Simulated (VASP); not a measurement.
Runs of VASP 6.6.1 on Ir. The structure is that of space group Fm-3m (No. 225), or close to it. The cells are those of the table. 

```csv
task,level,cell,k mesh,cutoff (eV),gap on the mesh (eV),pressure (GPa)
single point,r2SCAN,"a = 2.741 Å, angles 60.0°, 1 atom",20 × 20 × 20,550,none,-6.7
electric field gradients,r2SCAN,"a = 2.718 Å, angles 60.0°, 1 atom",20 × 20 × 20,440,none,2.4
single point,PBE,"a = 2.785 Å, angles 60.0°, 1 atom",8 × 8 × 8,500,none,(a)
single point,r2SCAN,"a = 2.685 Å, angles 60.0°, 1 atom",20 × 20 × 20,550,none,18.1
```

Alike in all rows: potentials or basis VASP PAW PBE potentials, release 64 (Ir); no spin polarisation; smearing gaussian 0.05 eV.

Problem. Fill in the values left out.

Solution. (a) -14.5.

Caveats: spin-orbit coupling is left out, which moves the levels of the heavy elements; the PAW data sets were made with another functional, which shifts forces and pressure a little (at least some runs); the cell stands under tension (at least some runs); the cell stands under pressure (at least some runs).

A k mesh can miss the band edges, and the runs leave out spin-orbit coupling on Ir.

A gap of «none» marks levels without a gap at the run's occupations.

Cost: 4 timed runs behind this needed 3.3 s to 2.1 min of wall time each, on one MPI rank of Intel Xeon 8481C. For example: PBE single point, 3.3 s; r2SCAN single point (2 runs), 97 s to 2 min each. Launch command: `mpirun -np 1 vasp_std > vasp.out`. The times give a sense of scale, and aren't a controlled comparison. The hosts were shared, so the times are rough.
